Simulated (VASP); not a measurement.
Fe:

```
Fe
1.0
    -1.36502    1.36502    1.36502
     1.36502   -1.36502    1.36502
     1.36502    1.36502   -1.36502
Fe
1
Cartesian
  0.0000 0.0000 0.0000
```

Base run:

```yaml
Program: VASP 6.6.1
Functional: r2SCAN
Potentials_or_basis: VASP PAW PBE potentials, release 64 (Fe)
Cutoff: 520 eV
k_mesh: 16 × 16 × 16
Occupations: gaussian, width 0.01 eV
Spin: no spin polarisation
```

Its results: band gap on the k mesh zero (band 4 reaches 7.96 eV, above the bottom of band 5 at 5.84 eV); pressure -0.2 GPa.

**Question.** The run is repeated on the same cell with these changes: cutoff from 520 eV to 660 eV; occupations from gaussian, width 0.01 eV to fermi-dirac, width 0.3 eV. What comes out?

**Answer.** Band gap on the k mesh zero (band 4 reaches 8.05 eV, above the bottom of band 5 at 5.92 eV); pressure 6.2 GPa.

Caveats: the PAW data sets were made with another functional, which shifts forces and pressure a little; the run has no spin polarisation.

Run times: of two timed runs behind this (r2SCAN single point), the shorter took 32 s of wall time and the longer 94 s, on one MPI rank of Intel Xeon 8259CL or Intel Xeon Platinum 8559C (Emerald Rapids). Launch command: `mpirun -np 1 vasp_std > vasp.out`. The hosts were shared with other jobs.
